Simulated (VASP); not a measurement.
# SiRu (Pm-3m) in VASP: settings compared

SiRu is run at these levels: PBE, r2SCAN; tasks: single point.

Program: VASP 6.6.1. These are calculated values, not measurements. Logs are shortened: lines on timing, memory, paths and dates and some standing lists are left out, and cuts for length are marked.

## 1. The cell of the first run

Symmetry: Pm-3m, No. 221, cubic system. The conventional cell has a = 2.912 Å, b = 2.912 Å, c = 2.912 Å, α = 90.00°, β = 90.00°, γ = 90.00°. Within 3.3 Å of Si (site symmetry m-3m) lie 8 Ru at 2.52 Å and 6 Si at 2.91 Å. Ru (site symmetry m-3m) has 8 Si at 2.52 Å and 6 Ru at 2.91 Å within 3.3 Å.

## 2. Single point, PBE

INCAR

```
  PREC = Accurate
  ENCUT = 500
  EDIFF = 1E-6
  ISMEAR = -1
  SIGMA = 0.02
  LREAL = F
  LASPH = T
  NELM = 120
  ALGO = Normal
  ISIF = 2
  LWAVE = F
  LCHARG = F
  GGA = PE
  NBANDS = 16
  GGA_COMPAT = F
```

KPOINTS

```
regular mesh
0
Gamma
  8 8 8
```

POSCAR

```
SiRu
1.0
    2.9124948224      0.0000000000      0.0000000000
    0.0000000000      2.9124948224      0.0000000000
    0.0000000000      0.0000000000      2.9124948224
Si Ru
1 1
Direct
    0.5000000000      0.5000000000      0.5000000000
    0.0000000000      0.0000000000      0.0000000000
```

Potentials or basis: VASP PAW PBE potentials, release 64 (Si, Ru_pv).

On the command line:

```sh
$ cat potpaw_PBE.64/Si/POTCAR potpaw_PBE.64/Ru_pv/POTCAR > POTCAR
$ mpirun -np 1 vasp_std > vasp.out
```

OUTCAR:

```text
PREC = Accurate
   ENCUT = 500
   EDIFF = 1E-6
   ISMEAR = -1
   LREAL = F
   LASPH = T
   NELM = 120
   ISIF = 2
   GGA = PE

 ion  position               nearest neighbor table
   1  0.500  0.500  0.500-   2 2.52   2 2.52   2 2.52   2 2.52   2 2.52   2 2.52   2 2.52   2 2.52

   2  0.000  0.000  0.000-   1 2.52   1 2.52   1 2.52   1 2.52   1 2.52   1 2.52   1 2.52   1 2.52

  LATTYP: Found a simple cubic cell.
 ALAT       =     2.9124948224

  Lattice vectors:

 A1 = (   2.9124948224,   0.0000000000,   0.0000000000)
 A2 = (   0.0000000000,   2.9124948224,   0.0000000000)
 A3 = (   0.0000000000,   0.0000000000,   2.9124948224)

Analysis of symmetry for initial positions (statically):
=====================================================================
 Subroutine PRICEL returns:
 Original cell was already a primitive cell.

 Routine SETGRP: Setting up the symmetry group for a
 simple cubic supercell.

 Subroutine GETGRP returns: Found 48 space group operations
 (whereof 48 operations were pure point group operations)
 out of a pool of 48 trial point group operations.

The static configuration has the point symmetry O_h .

Analysis of symmetry for dynamics (positions and initial velocities):
=====================================================================
 Subroutine PRICEL returns:
 Original cell was already a primitive cell.

 Routine SETGRP: Setting up the symmetry group for a
 simple cubic supercell.

 Subroutine GETGRP returns: Found 48 space group operations
 (whereof 48 operations were pure point group operations)
 out of a pool of 48 trial point group operations.

The dynamic configuration has the point symmetry O_h .

 Subroutine INISYM returns: Found 48 space group operations
 (whereof 48 operations are pure point group operations),
 and found     1 'primitive' translations

----------------------------------------------------------------------------------------

                                     Primitive cell

  volume of cell :      24.7056

  direct lattice vectors                    reciprocal lattice vectors
     2.912494822  0.000000000  0.000000000     0.343348250  0.000000000  0.000000000
     0.000000000  2.912494822  0.000000000     0.000000000  0.343348250  0.000000000
     0.000000000  0.000000000  2.912494822     0.000000000  0.000000000  0.343348250

  length of vectors
     2.912494822  2.912494822  2.912494822     0.343348250  0.343348250  0.343348250

[... 73 lines left out ...]
   ICHARG =      2    charge: 1-file 2-atom 10-const
   ISPIN  =      1    spin polarized calculation?
   LNONCOLLINEAR =      F non collinear calculations
   LSORBIT =      F    spin-orbit coupling
   LASPH  =      T    aspherical Exc in radial PAW
   ENCUT  =  500.0 eV  36.75 Ry    6.06 a.u.   5.31  5.31  5.31*2*pi/ulx,y,z
   NELM   =    120;   NELMIN=  2; NELMDL= -5     # of ELM steps
   EDIFF  = 0.1E-05   stopping-criterion for ELM
   LREAL  =      F    real-space projection
   EDIFFG = 0.1E-04   stopping-criterion for IOM
   NSW    =      0    number of steps for IOM
   IBRION =     -1    ionic relax: 0-MD 1-quasi-New 2-CG
   NFREE  =      0    steps in history (QN), initial steepest desc. (CG)
   ISIF   =      2    stress and relaxation
   ISYM   =      2    0-nonsym 1-usesym 2-fastsym
   POTIM  = 0.5000    time-step for ionic-motion
   TEBEG  =    0.0;   TEEND  =   0.0 temperature during run
   PSTRESS=    0.0 pullay stress
   NELECT =      18.0000    total number of electrons
   NUPDOWN=      -1.0000    fix difference up-down
   EMIN   =  10.00;   EMAX   =-10.00  energy-range for DOS
   EFERMI =   0.00;   METHOD = LEGACY
   ISMEAR =    -1;   SIGMA  =   0.02  broadening in eV -4-tet -1-fermi 0-gaus
   EFERMI_NEDOS =   21; number of points for ismear=-14 and -15
   IALGO  =     38    algorithm
   IMIX   =      4    mixing-type and parameters
     AMIX     =   0.40;   BMIX     =  1.00
     AMIX_MAG =   1.60;   BMIX_MAG =  1.00
  volume/ion in A,a.u.               =      12.35        83.36
  Fermi-wavevector in a.u.,A,eV,Ry     =   1.473105  2.783766 29.525182  2.170040
  Thomas-Fermi vector in A             =   2.588039
   LORBIT       =      0    0 simple, 1 ext, 2 COOP (PROOUT), +10 PAW based schemes
   GGA     = PE    functional components
   LHFCALC =     F    Hartree Fock is set to
   AEXX    =    0.0000 exact exchange contribution
   IVDW    =     0    specifies the selected vdW correction
   LEPSILON=     F    determine dielectric tensor
   LRPA    =     F    only Hartree local field effects (RPA)
 non-spin polarized calculation
  energy-cutoff  :      500.00
  volume of cell :       24.71
 maximum number of plane-waves:       647
 NGX is ok and might be reduce to    24
   NGX = 11   NGY = 11   NGZ = 11

 number of electron      18.0000002 magnetization

 Free energy of the ion-electron system (eV)
  ---------------------------------------------------
  ext. energy  EPLUGINS =         0.00000000
  ---------------------------------------------------
  free energy    TOTEN  =       -15.90516468 eV

  energy without entropy =      -15.90451483  energy(sigma->0) =      -15.90483976

 E-fermi :  13.7096     XC(G=0): -13.2687

 val. band max:       13.3610264825   @ k =   0.5000   0.3750   0.2500
 cond. band min:      13.7095960591   @ k =   0.5000   0.5000   0.2500
 fundamental gap:      0.3485695766
 Fermi energy:        13.7095959707

 k-point     1 :       0.0000    0.0000    0.0000
  band No.  band energies     occupation
      1     -29.3592      2.00000
      2     -29.3592      2.00000
      3     -29.3592      2.00000
      4       0.2631      2.00000
      5       8.3470      2.00000
      6       8.3470      2.00000
[... 433 lines left out ...]
      3     -29.3512      2.00000
      4       4.2176      2.00000
      5       7.7243      2.00000
      6       8.4542      2.00000
[... 8 lines left out ...]
     15      24.8449      0.00000
     16      25.1949      0.00000

 [... further k-points ...]
[... 5 lines left out ...]
  --------------------------------------------------------------------------------------
  -------------------------------------------------------------------------------------
  Total        0.9285891      0.9285891      0.9285891      0.0000000     -0.0000000      0.0000000
  in kB       60.2197132     60.2197132     60.2197132      0.0000000     -0.0000000      0.0000000
  external PRESSURE =      60.2197132 kB  Pullay stress =       0.0000000 kB

 VOLUME and BASIS-vectors are now :
 -----------------------------------------------------------------------------
  energy-cutoff  :      500.00
  volume of cell :       24.71
      direct lattice vectors                 reciprocal lattice vectors
     2.912494822  0.000000000  0.000000000     0.343348250  0.000000000  0.000000000
     0.000000000  2.912494822  0.000000000     0.000000000  0.343348250  0.000000000
     0.000000000  0.000000000  2.912494822     0.000000000  0.000000000  0.343348250

 POSITION                                       TOTAL-FORCE (eV/Angst)
 -----------------------------------------------------------------------------------
      1.45625      1.45625      1.45625         0.000000      0.000000      0.000000
      0.00000      0.00000      0.00000         0.000000      0.000000      0.000000
 -----------------------------------------------------------------------------------
    total drift:                               -0.000000      0.000000      0.000000

  FREE ENERGIE OF THE ION-ELECTRON SYSTEM (eV)
  ---------------------------------------------------
  free  energy   TOTEN  =       -15.9051646806 eV

  energy  without entropy=      -15.9045148340  energy(sigma->0) =      -15.90483976
```

Wall time 5.5 s (1 thread of Intel Xeon Platinum 8488C (Sapphire Rapids), shared host); peak memory 0.14 GiB.

Results:

```yaml
Free_energy: -15.9052 eV
Pressure: 6.0 GPa
Band_gap_on_the_k_mesh: zero (bands 9 and 10 overlap by 1.33 eV)
```

Caveat: the cell stands under pressure.

## 3. Single point, PBE

This run uses another cell than the first one, of 12.63 Å³/atom.

INCAR

```
PREC     = Accurate       # precision mode
ENCUT    = 500            # plane-wave cutoff, eV
EDIFF    = 1E-6           # SCF threshold, eV
ISMEAR   = -1             # smearing method
SIGMA    = 0.02           # smearing width, eV
LREAL    = False          # projectors in reciprocal space
LASPH    = True           # aspherical terms in the spheres
NELM     = 120            # most SCF steps
ALGO     = Normal         # electronic algorithm
ISIF     = 2              # what is computed and relaxed
LWAVE    = False          # write WAVECAR
LCHARG   = False          # write CHGCAR
GGA      = PE             # functional
NBANDS   = 16             # bands
GGA_COMPAT= False
```

KPOINTS is that of step 2.

POSCAR

```
SiRu
1.0
    2.9340068971      0.0000000000      0.0000000000
    0.0000000000      2.9340068971      0.0000000000
    0.0000000000      0.0000000000      2.9340068971
Si Ru
1 1
Direct
    0.5000000000      0.5000000000      0.5000000000
    0.0000000000      0.0000000000      0.0000000000
```

Potentials or basis: VASP PAW PBE potentials, release 64 (Si, Ru_pv).

On the command line:

```sh
$ cat potpaw_PBE.64/Si/POTCAR potpaw_PBE.64/Ru_pv/POTCAR > POTCAR
$ mpirun -np 1 vasp_std > vasp.out
```

Run time: 5.5 s. Hardware: 1 thread of Intel Xeon Platinum 8488C (Sapphire Rapids), shared host; peak memory 0.14 GiB.

Results (log left out):

```
Free energy            : -15.9155 eV
Pressure               : 0.0 GPa
Band gap on the k mesh : zero (bands 9 and 10 overlap by 1.32 eV)
```

Levels at points of the mesh, in eV from the Fermi level:
```tsv
k point	band 6	band 7	band 8	band 9	band 10	band 11	band 12	band 13
(0.00, 0.00, 0.00)	-5.20	-1.08	-1.08	-1.08	2.39	2.39	2.39	9.14
(0.50, 0.00, 0.00)	-4.24	-3.47	-3.47	-0.76	0.94	5.28	8.50	8.50
(0.50, 0.50, 0.00)	-4.40	-4.40	-2.62	-2.62	0.46	2.95	4.17	5.66
(0.50, 0.50, 0.50)	-7.17	-3.49	0.56	0.56	2.59	2.59	2.59	6.10
```

## 4. Single point, r2SCAN

POSCAR

```
SiRu
1.0
    2.9124948224      0.0000000000      0.0000000000
    0.0000000000      2.9124948224      0.0000000000
    0.0000000000      0.0000000000      2.9124948224
Si Ru
1 1
Direct
    0.5000000000      0.5000000000      0.5000000000
    0.0000000000      0.0000000000      0.0000000000
```

INCAR.step1

```
  PREC = Accurate
  ENCUT = 550
  ISMEAR = -1
  SIGMA = 0.02
  LREAL = False
  LASPH = True
  NELM = 120
  NBANDS = 16
  GGA = PE
  ALGO = Normal
  EDIFF = 1E-5
  LWAVE = True
  LCHARG = False
  GGA_COMPAT = False
```

INCAR.step2

```
  PREC = Accurate
  ENCUT = 550
  EDIFF = 1E-6
  ISMEAR = -1
  SIGMA = 0.02
  LREAL = False
  LASPH = True
  NELM = 120
  ALGO = Normal
  ISIF = 2
  LWAVE = False
  LCHARG = False
  METAGGA = R2SCAN
  LMIXTAU = True
  NBANDS = 16
  ISTART = 1
  GGA_COMPAT = False
```

KPOINTS is that of step 3.

Potentials or basis: VASP PAW PBE potentials, release 64 (Si, Ru_pv).

On the command line:

```sh
$ cat potpaw_PBE.64/Si/POTCAR potpaw_PBE.64/Ru_pv/POTCAR > POTCAR
$ cp INCAR.step1 INCAR
$ mpirun -np 1 vasp_std > vasp.out
$ cp INCAR.step2 INCAR
$ mpirun -np 1 vasp_std > vasp.out
```

OUTCAR:

```text
PREC = Accurate
   ENCUT = 550
   EDIFF = 1E-6
   ISMEAR = -1
   LREAL = False
   LASPH = True
   NELM = 120
   ISIF = 2
   METAGGA = R2SCAN
   ISTART = 1

 ion  position               nearest neighbor table
   1  0.500  0.500  0.500-   2 2.52   2 2.52   2 2.52   2 2.52   2 2.52   2 2.52   2 2.52   2 2.52

   2  0.000  0.000  0.000-   1 2.52   1 2.52   1 2.52   1 2.52   1 2.52   1 2.52   1 2.52   1 2.52

  LATTYP: Found a simple cubic cell.
 ALAT       =     2.9124948224

  Lattice vectors:

[... 192 lines left out ...]
      6       8.0842      2.00000
[... 433 lines left out ...]
      3     -30.7917      2.00000
      4       3.7048      2.00000
      5       7.3129      2.00000
      6       8.0673      2.00000
[... 8 lines left out ...]
     15      25.4324      0.00000
     16      25.7316      0.00000

 [... further k-points ...]
[... 5 lines left out ...]
  --------------------------------------------------------------------------------------
  -------------------------------------------------------------------------------------
  Total        0.1229966      0.1229966      0.1229966     -0.0000000     -0.0000000      0.0000000
  in kB        7.9764214      7.9764214      7.9764214     -0.0000000     -0.0000000      0.0000000
  external PRESSURE =       7.9764214 kB  Pullay stress =       0.0000000 kB

 VOLUME and BASIS-vectors are now :
 -----------------------------------------------------------------------------
  energy-cutoff  :      550.00
  volume of cell :       24.71
      direct lattice vectors                 reciprocal lattice vectors
     2.912494822  0.000000000  0.000000000     0.343348250  0.000000000  0.000000000
     0.000000000  2.912494822  0.000000000     0.000000000  0.343348250  0.000000000
     0.000000000  0.000000000  2.912494822     0.000000000  0.000000000  0.343348250

 POSITION                                       TOTAL-FORCE (eV/Angst)
 -----------------------------------------------------------------------------------
      1.45625      1.45625      1.45625         0.000000      0.000000      0.000000
      0.00000      0.00000      0.00000         0.000000      0.000000      0.000000
 -----------------------------------------------------------------------------------
    total drift:                               -0.000000      0.000000      0.000000

  FREE ENERGIE OF THE ION-ELECTRON SYSTEM (eV)
  ---------------------------------------------------
  free  energy   TOTEN  =       -35.4982625673 eV

  energy  without entropy=      -35.4975916804  energy(sigma->0) =      -35.49792712
```

OUTCAR.step1:

```text
PREC = Accurate
   ENCUT = 550
   ISMEAR = -1
   LREAL = False
   LASPH = True
[... 678 lines left out ...]
      1.45625      1.45625      1.45625         0.000000      0.000000      0.000000
      0.00000      0.00000      0.00000         0.000000      0.000000      0.000000
 -----------------------------------------------------------------------------------
    total drift:                               -0.000000      0.000000      0.000000

  FREE ENERGIE OF THE ION-ELECTRON SYSTEM (eV)
  ---------------------------------------------------
  free  energy   TOTEN  =       -15.9052624899 eV

  energy  without entropy=      -15.9046126433  energy(sigma->0) =      -15.90493757
```

Run time: 22 s. Hardware: 1 thread of Intel Xeon Platinum 8488C (Sapphire Rapids), shared host; peak memory 0.15 GiB.

Results:

```
Free energy            : -35.4983 eV
Pressure               : 0.8 GPa
Band gap on the k mesh : zero (bands 9 and 10 overlap by 1.34 eV)
```

Caveat: the PAW data sets were made with another functional, which shifts forces and pressure a little.

## 5. Single point, r2SCAN

POSCAR is that of step 4.

INCAR.step1

```
SYSTEM = SiRu
PREC = Accurate ; ENCUT = 550
ISMEAR = -1 ; SIGMA = 0.02
LREAL = .FALSE. ; LASPH = .TRUE.
NELM = 120 ; NBANDS = 16
GGA = PE ; ALGO = Normal
EDIFF = 1E-5 ; LWAVE = .TRUE.
LCHARG = .FALSE. ; GGA_COMPAT = .FALSE.
```

INCAR.step2

```
SYSTEM = SiRu
PREC = Accurate ; ENCUT = 550
EDIFF = 1E-6 ; ISMEAR = -1
SIGMA = 0.02 ; LREAL = .FALSE.
LASPH = .TRUE. ; NELM = 120
ALGO = Normal ; ISIF = 2
LWAVE = .FALSE. ; LCHARG = .FALSE.
METAGGA = R2SCAN ; LMIXTAU = .TRUE.
NBANDS = 16 ; ISTART = 1
GGA_COMPAT = .FALSE.
```

KPOINTS

```
regular mesh
0
G
  8 8 8
  0 0 0
```

On the command line:

```sh
$ cat potpaw_PBE.64/Si/POTCAR potpaw_PBE.64/Ru_pv/POTCAR > POTCAR
$ cp INCAR.step1 INCAR
$ mpirun -np 1 vasp_std > vasp.out
$ cp INCAR.step2 INCAR
$ mpirun -np 1 vasp_std > vasp.out
```

Run time: 22 s. Hardware: 1 thread of Intel Xeon Platinum 8488C (Sapphire Rapids), shared host; peak memory 0.15 GiB.

It converged, with:

```
Free energy            : -35.4983 eV
Pressure               : 0.8 GPa
Band gap on the k mesh : zero (bands 9 and 10 overlap by 1.34 eV)
```

Levels at points of the mesh, in eV from the Fermi level:
```
           k point  band 5  band 6  band 7  band 8  band 9  band 10  band 11  band 12  band 13  band 14
(0.00, 0.00, 0.00)   -5.53   -5.53   -1.16   -1.16   -1.16     2.68     2.68     2.68     9.04     9.69
(0.50, 0.00, 0.00)   -9.01   -4.45   -3.72   -3.72   -0.81     1.17     5.44     9.37     9.37     9.76
(0.50, 0.50, 0.00)   -4.89   -4.74   -4.74   -2.84   -2.84     0.65     3.50     4.61     6.30     9.04
(0.50, 0.50, 0.50)   -7.77   -7.77   -3.22    0.77    0.77     2.76     2.76     2.76     6.60     6.60
```

Caveat: the PAW data sets were made with another functional, which shifts forces and pressure a little.

## 6. Overview

```tsv
level	cell	cutoff (eV)	gap on the mesh (eV)	pressure (GPa)
PBE	a = 2.912 Å, 2 atoms	500	none	6.0
PBE	a = 2.934 Å, 2 atoms	500	none	0.0
r2SCAN	a = 2.912 Å, 2 atoms	550	none	0.8
```

Alike in all rows: task single point; potentials or basis VASP PAW PBE potentials, release 64 (Si, Ru_pv); no spin polarisation; k mesh 8 × 8 × 8; smearing fermi-dirac 0.02 eV.

Caveats: the cell stands under pressure (at least some runs); the PAW data sets were made with another functional, which shifts forces and pressure a little (at least some runs).

Absolute energies hang on the potentials; compare differences alone.

The gap in the log of VASP goes by the Fermi energy; the results here count the filled bands.